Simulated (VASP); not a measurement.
Write the native input for VASP 6.6.1 that does the following.

* Task: single point
* Functional: LDA
* Potentials or basis: VASP PAW LDA potentials, release 64 (Hf_pv, B)
* Cutoff: 500 eV
* k mesh: 12 × 12 × 12
* Occupations: gaussian, width 0.05 eV
* Spin: no spin polarisation
* Dipole correction: no
* Further INCAR settings: ALGO = Normal; EDIFF = 1e-06; NBANDS = 14

The structure of HfB lies in POSCAR:

```
HfB
1.0
    0.0000000000      2.3100000000      2.3100000000
    2.3100000000      0.0000000000      2.3100000000
    2.3100000000      2.3100000000      0.0000000000
Hf B
1 1
Direct
    0.5000000000      0.5000000000      0.5000000000
    0.0000000000      0.0000000000      0.0000000000
```

The input as run:

INCAR

```
PREC = Accurate
ENCUT = 500
EDIFF = 1E-6
ISMEAR = 0
SIGMA = 0.05
LREAL = F
LASPH = T
NELM = 120
ALGO = Normal
ISIF = 2
LWAVE = F
LCHARG = F
NBANDS = 14
GGA_COMPAT = F
```

KPOINTS

```
Automatic mesh
0
Gamma
  12 12 12
```

Potentials or basis: VASP PAW LDA potentials, release 64 (Hf_pv, B).

Run with:

```bash
$ cat potpaw_LDA.64/Hf_pv/POTCAR potpaw_LDA.64/B/POTCAR > POTCAR
$ mpirun -np 1 vasp_std > vasp.out
```

Results of the run:

```yaml
Pressure: 20.0 GPa
Band_gap_on_the_k_mesh: zero (an odd number of electrons rules out a gap without spin polarisation)
```

Caveat: the cell stands under pressure; spin-orbit coupling is left out, which moves the levels of the heavy elements; an odd number of electrons without spin polarisation forces a metal; a magnetic or distorted state may lie lower.

Wall time 11 s on 1 thread of Intel Xeon 8481C (shared host), peak memory 0.15 GiB.
